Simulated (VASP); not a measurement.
A run of VASP 6.6.1:

File POSCAR:

```
Al2InAs3
1.0
   -2.0534889715      6.1635004519      2.9100849535
    2.0534889715     -6.1635004519      2.9100849535
    2.0534889715      6.1635004519     -2.9100849535
Al As In
2 3 1
Direct
    0.6687869419      0.9999501093      0.6688368327
    0.3311132766     -0.0000498907      0.3311631673
    0.4384200729      0.2632072993      0.1752127735
    0.0879945258      0.2632072993      0.8247872265
    0.7225999364      0.2225999364      0.5000000000
    0.0010852465      0.0010852465      0.0000000000
```

The input INCAR.step1:

```
SYSTEM = Al2InAs3
ALGO = Normal
EDIFF = 1E-5
ENCUT = 520
GGA = PE
ISIF = 2
ISMEAR = 0
KPAR = 2
LASPH = .TRUE.
LCHARG = .FALSE.
LREAL = .FALSE.
LWAVE = .TRUE.
NBANDS = 26
NELM = 60
PREC = Accurate
SIGMA = 0.01
```

INCAR.step2

```
SYSTEM = Al2InAs3
ALGO = Normal
EDIFF = 1E-7
ENCUT = 520
GGA = PE
HFSCREEN = 0.2079
ISIF = 2
ISMEAR = 0
ISTART = 1
KPAR = 2
LASPH = .TRUE.
LCHARG = .FALSE.
LHFCALC = .TRUE.
LREAL = .FALSE.
LWAVE = .FALSE.
NBANDS = 26
NELM = 60
PREC = Accurate
PRECFOCK = Fast
SIGMA = 0.01
```

File KPOINTS:

```
k-points
0
G
  4 4 4
  0 0 0
```

Potentials or basis: VASP PAW PBE potentials, release 64 (Al, As, In_d).

Launch:

```bash
$ cat potpaw_PBE.64/Al/POTCAR potpaw_PBE.64/As/POTCAR potpaw_PBE.64/In_d/POTCAR > POTCAR
$ cp INCAR.step1 INCAR
$ mpirun -np 2 vasp_std > vasp.out
$ cp INCAR.step2 INCAR
$ mpirun -np 2 vasp_std > vasp.out
```

Hardware: 2 MPI ranks on Intel(R) Xeon(R) Platinum 8488C (Sapphire Rapids), with other jobs on the host.

Question: Estimate the wall time of this run.

Answer: Wall time 85 min on 2 MPI ranks on Intel(R) Xeon(R) Platinum 8488C (Sapphire Rapids) (shared host), peak memory 0.58 GiB a rank. Counts: k points 18.
